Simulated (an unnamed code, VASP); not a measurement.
# One calculation of Mg5SiN2, two programs

```
Mg Si N
1.0
     3.80000    0.00000    0.00000
    -1.90000    3.29090    0.00000
     0.00000    0.00000    9.20000
Mg Si N
5 1 2
Direct
  0.33333 0.66667 0.58000
  0.33333 0.66667 0.12000
  0.66667 0.33333 0.88000
  0.00000 0.00000 0.27000
  0.00000 0.00000 0.73000
  0.00000 0.00000 0.00000
  0.33333 0.66667 0.35000
  0.66667 0.33333 0.65000
```

Change from the starting cell: built by hand: vacancy-ordered antifluorite, (111) Si-N-N layers (P3m1, No. 156).

Alike in both runs: task relaxation of cell and atoms; functional PBE; k mesh 4 × 4 × 2; occupations gaussian, width 0.15 eV; no spin polarisation.

|  | VASP | unnamed code |
| --- | --- | --- |
| version | VASP 6.6.1 | unnamed code |
| potentials or method | VASP PAW PBE potentials, release 64 (Mg, Si, N) | scalar-relativistic, plane waves, PAW |
| plane-wave cutoff (eV) | 600 | 420 |
| valence electrons in the cell | 24 | 64 |

The unnamed code gave:

* gap on the k mesh at the Fermi level, each at its own relaxed structure (eV): none
* relaxed volume (Å³/atom): 16.25
* relaxed length of the cell vector where the two differ most in proportion (Å): 9.941

Question: Which values does VASP return?

Answer: gap on the k mesh at the Fermi level, each at its own relaxed structure (eV): none; relaxed volume (Å³/atom): 16.25; relaxed length of the cell vector where the two differ most in proportion (Å): 9.996.

A gap of «none» marks a metal or a gap that the smearing closes. VASP's potentials hold 24 valence electrons a cell and the unnamed code's 64, so a difference there can come from the potentials and not from the codes.

The k mesh is coarse, so the values compare programs but aren't converged.

Cost of the runs:

|  | VASP | unnamed code |
| --- | --- | --- |
| wall time | not given | 21 s |
| run on | 1 core | 1 thread |
| processor | Intel Xeon 8259CL | Intel Xeon Platinum 8259CL (Skylake/Cascade Lake) |
| launch command | `mpirun -np 1 vasp_std > vasp.out` | `dft run input.yaml --threads 1 --pin off --max-ram 2560MiB --backend cpu --events-out ev --progress --plain --runs-dir out` |

Each time is that of a single run on a host shared with other jobs, which can slow it. The unnamed code's time covers its whole relaxation, of 7 steps. The unnamed code was a development build.
